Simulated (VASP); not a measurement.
Input of a VASP 6.6.1 run:

INCAR

```
SYSTEM = Sr
ALGO     = Normal         ! electronic algorithm
EDIFF    = 1E-6           ! SCF threshold, eV
ENCUT    = 520            ! plane-wave cutoff, eV
GGA      = PE             ! functional
ISIF     = 2              ! what is computed and relaxed
ISMEAR   = 0              ! smearing method
IVDW     = 12             ! dispersion correction
LASPH    = .True.         ! aspherical terms in the spheres
LCHARG   = .False.        ! write CHGCAR
LREAL    = .False.        ! projectors in reciprocal space
LWAVE    = .False.        ! write WAVECAR
NBANDS   = 28             ! bands
NELM     = 80             ! most SCF steps
PREC     = Accurate       ! precision mode
SIGMA    = 0.1            ! smearing width, eV
```

KPOINTS

```
k-points
0
Gamma
  6 6 2
  0 0 0
```

File POSCAR:

```
Sr
1.0
    4.2860380931      0.0000000000      0.0000000000
   -2.1430190465      3.7118178703      0.0000000000
    0.0000000000      0.0000000000     13.9972001958
Sr
4
Direct
    0.0000000000      0.0000000000      0.0000000000
    0.3333333333      0.6666666667      0.2500000000
    0.0000000000      0.0000000000      0.5000000000
    0.6666666667      0.3333333333      0.7500000000
```

Potentials or basis: VASP PAW PBE potentials, release 64 (Sr_sv).

Run with:

```console
$ cat potpaw_PBE.64/Sr_sv/POTCAR > POTCAR
$ mpirun -np 1 vasp_std > vasp.out
```

Q: Estimate the pressure.

A: -0.6 GPa.

Q: Predict the dispersion energy per atom.

A: -0.193 eV.

The PBE+D3(BJ) single point behind this (4 atoms in its input) needed 2.6 min on one MPI rank of Intel Xeon 8259CL. The host was shared, so the time is rough.
